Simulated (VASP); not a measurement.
Runs of VASP 6.6.1 on CdSe. The structure is that of space group P4/mmm (No. 123), or close to it. The cells are those of the table. The cell was generated, and may not be a known phase.

```tsv
task	cell	k mesh	cutoff (eV)	gap on the mesh (eV)	pressure (GPa)	relaxed volume (Å³/atom)
relaxation of cell and atoms	relaxed from a = 3.707, b = 3.707, c = 4.123 Å, 2 atoms	6 × 6 × 4	600	none	0.0	37.44
single point	a = 2.830, b = 2.830, c = 6.084 Å, 2 atoms	20 × 20 × 10	520	none	0.2	-
relaxation of cell and atoms	relaxed from a = 3.896, b = 3.896, c = 4.996 Å, 2 atoms	14 × 14 × 12	600	none	0.0	24.52
single point	a = 2.826, b = 2.826, c = 6.127 Å, 2 atoms	14 × 14 × 12	520	none	0.2	-
single point	a = 3.896, b = 3.896, c = 4.996 Å, 2 atoms	6 × 6 × 4	520	none	0.4	-
single point	a = 3.707, b = 3.707, c = 4.123 Å, 2 atoms	6 × 6 × 4	520	none	(a)	-
```

Alike in all rows: level PBE; potentials or basis VASP PAW PBE potentials, release 64 (Cd, Se); no spin polarisation; smearing gaussian 0.1 eV.

Problem. Estimate the missing entries.

Solution. (a) 36.7.

Caveats: some runs use coarse meshes; the volume moved by over 15 % at a fixed basis, so the end points are rough (at least some runs); semilocal functionals underestimate gaps, and a narrow one can read as zero (at least some runs).

A k mesh can miss the band edges, and the runs leave out spin-orbit coupling on Cd, Se.

A gap of «none» marks levels without a gap at the run's occupations.

Wall time of the runs with 2 atoms in the input: PBE single point (4 runs), 9.9 to 68 s each; PBE cell relaxation (2 runs), 78 s to 22 min each. They ran on one MPI rank of Intel Xeon 6975P-C (Granite Rapids). Launch command: `mpirun -np 1 vasp_std > vasp.out`. This isn't a like-for-like benchmark. The hosts were shared, so the times are rough.
